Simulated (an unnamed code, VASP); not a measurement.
One calculation of LiBr, two programs

File INCAR:

```
SYSTEM = LiBr
PREC = Accurate
ENCUT = 750
EDIFF = 1E-6
ISMEAR = -1
SIGMA = 0.1
LREAL = .False.
LASPH = .True.
NELM = 120
ALGO = Normal
ISIF = 2
LWAVE = .False.
LCHARG = .False.
GGA = PS
NBANDS = 12
GGA_COMPAT = .False.
```

File KPOINTS:

```
regular mesh
0
Gamma
  8 8 8
  0 0 0
```

POSCAR

```
LiBr
1.0
    0.0000000000      2.6912640000      2.6912640000
    2.6912640000      0.0000000000      2.6912640000
    2.6912640000      2.6912640000      0.0000000000
Li Br
1 1
Direct
    0.0000000000      0.0000000000      0.0000000000
    0.5000000000      0.5000000000      0.5000000000
```

Input for the unnamed code:

```yaml
crystal:
  lattice:
    - [0.0, 2.691264, 2.691264]
    - [2.691264, 0.0, 2.691264]
    - [2.691264, 2.691264, 0.0]
  atoms:
    - { symbol: Li, position: [0.0, 0.0, 0.0] }
    - { symbol: Br, position: [0.5, 0.5, 0.5] }
  symmetry: { tolerance: 0.0003 }
kpoints:
  mp_grid: { grid: [8, 8, 8], shift: [0, 0, 0] }
  band_path:
    path:
      - [0.0, 0.0, 0.0]
      - [0.5, 0.0, 0.5]
      - [0.625, 0.25, 0.625]
      - [0.375, 0.375, 0.75]
      - [0.0, 0.0, 0.0]
      - [0.5, 0.5, 0.5]
      - [0.5, 0.25, 0.75]
      - [0.5, 0.0, 0.5]
    npoints: 8
magnetization:
  spin_polarized: false
scf:
  occupations: { method: fermi_dirac }
  lower_state_search: "off"
  max_iter: 200
hamiltonian:
  pseudopotentials: { kind: paw }
  xc: pbesol
basis:
  ecutwfc: 420
  fft_grid_basis: typed
output:
  forces: true
  stress: true
  eigenvalues: true
  bader: true
  populations: true
  elf: true
  write_potential: true
  volumetric_format: npy
  dos:
    e_range: [-12, 8]
    de: 0.05
    projected: { site_lists: { Br: [Br], Li: [Li] } }
checkpoint:
  read: saved_state
```

Alike in both runs: task single point; functional PBEsol; k mesh 8 × 8 × 8; no spin polarisation.

|  | VASP | unnamed code |
| --- | --- | --- |
| version | VASP 6.6.1 | unnamed code |
| potentials or method | VASP PAW PBE potentials, release 64 (Li_sv, Br), cutoff 750 eV | PAW plane waves |
| occupations | fermi-dirac, width 0.1 eV | fermi-dirac |
| valence electrons in the cell | 10 | 10 |

```tsv
	VASP	unnamed code	unnamed code less VASP
gap on the k mesh at the Fermi level (eV)	5.06	5.06	-0.001
pressure (GPa)	0.5	0.5	+0.02
```

VASP's potentials were made for PBE, not for PBEsol.
